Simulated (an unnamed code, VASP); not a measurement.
**TiRe in VASP and in the unnamed code**

```
Ti Re
1.0
     3.11800    0.00000    0.00000
     0.00000    3.11800    0.00000
     0.00000    0.00000    3.05564
Ti Re
1 1
Direct
  0.50000 0.50000 0.50000
  0.00000 0.00000 0.00000
```

Change from the starting cell: zz strain of -2 %.

Alike in both runs: task single point; functional PBEsol; k mesh 13 × 13 × 13; occupations fermi-dirac, width 0.05 eV; no spin polarisation.

|  | VASP | unnamed code |
| --- | --- | --- |
| version | VASP 6.6.1 | unnamed code |
| potentials or method | VASP PAW PBE potentials, release 64 (Ti_sv, Re), cutoff 520 eV | all-electron LAPW, scalar-relativistic |

|  | VASP | unnamed code | unnamed code less VASP |
| --- | --- | --- | --- |
| pressure (GPa) | -3.3 | -3.2 | +0.09 |
| traceless stress, the component that is largest in VASP (GPa) | 2.66 | 2.64 | -0.023 |

VASP's potentials were made for PBE, not for PBEsol. The unnamed code ran all-electron here, and VASP with PAW potentials.

Neither program's run includes spin-orbit coupling.

Cost of the runs:

- unnamed code: 69 s of wall time on 1 thread of an Arm Neoverse V1, started by `dft run input.yaml --threads 1 --pin off --max-ram 3072MiB --backend cpu --events-out ev --progress --plain --runs-dir out`.

Each time is that of a single run on a shared host, so it is rough. A time includes anything else that the run computed. The unnamed code was a development build. These times show the scale of the cost.
